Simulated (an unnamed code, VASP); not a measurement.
**SiO2: VASP beside the unnamed code**

```
CELL_PARAMETERS angstrom
5.02014 0.00000 0.00000
-2.51007 4.56495 0.00000
0.00000 0.00000 5.50896
ATOMIC_POSITIONS crystal
Si 0.47651 0.00000 0.33333
Si 0.00000 0.47651 0.66667
Si 0.52349 0.52349 0.00000
O 0.41446 0.25578 0.20544
O 0.74422 0.15869 0.53877
O 0.84131 0.58554 0.87211
O 0.25578 0.41446 0.79456
O 0.15869 0.74422 0.46123
O 0.58554 0.84131 0.12789
```

Change from the starting cell: strain +0.0500 x Voigt [0, 1, 0, 0, 0, 0], atoms carried along.

Alike in both runs: task single point; functional PBE; k mesh 6 × 6 × 4; occupations gaussian, width 0.05 eV; no spin polarisation.

|  | VASP | unnamed code |
| --- | --- | --- |
| version | VASP 6.6.1 | unnamed code |
| potentials or method | VASP PAW PBE potentials, release 64 (Si, O) | scalar-relativistic, plane waves, PAW |
| plane-wave cutoff (eV) | 600 | 420 |
| valence electrons in the cell | 48 | 48 |

The unnamed code gave:

```
gap on the k mesh at the Fermi level (eV)                     : 5.23
least direct gap on the mesh (eV)                             : 5.53
pressure (GPa)                                                : -7.7
traceless stress, the component that is largest in VASP (GPa) : -6.10
rms of the force components (eV/Å)                            : 0.488
```

Question: What did VASP give for the same quantities?

Answer: gap on the k mesh at the Fermi level (eV): 5.23; least direct gap on the mesh (eV): 5.53; pressure (GPa): -7.9; traceless stress, the component that is largest in VASP (GPa): -6.16; rms of the force components (eV/Å): 0.496.

Atom by atom the forces differ by 0.010 eV/Å (rms over components).

Cost of the runs:

|  | VASP | unnamed code |
| --- | --- | --- |
| wall time | not given | 3.7 s |
| run on | 1 core | 2 threads |
| processor | virtual AMD Turin | Intel Xeon 6975P-C (Granite Rapids) |
| launch command | `mpirun -np 1 vasp_std > vasp.out` | `dft run input.yaml --threads 2 --pin off --max-ram 5120MiB --backend cpu --events-out ev --progress --plain --runs-dir out` |

Each time is that of a single run on a host shared with other jobs, which can slow it. A time includes anything else that the run computed. The unnamed code was a development build. These times show the scale of the cost.
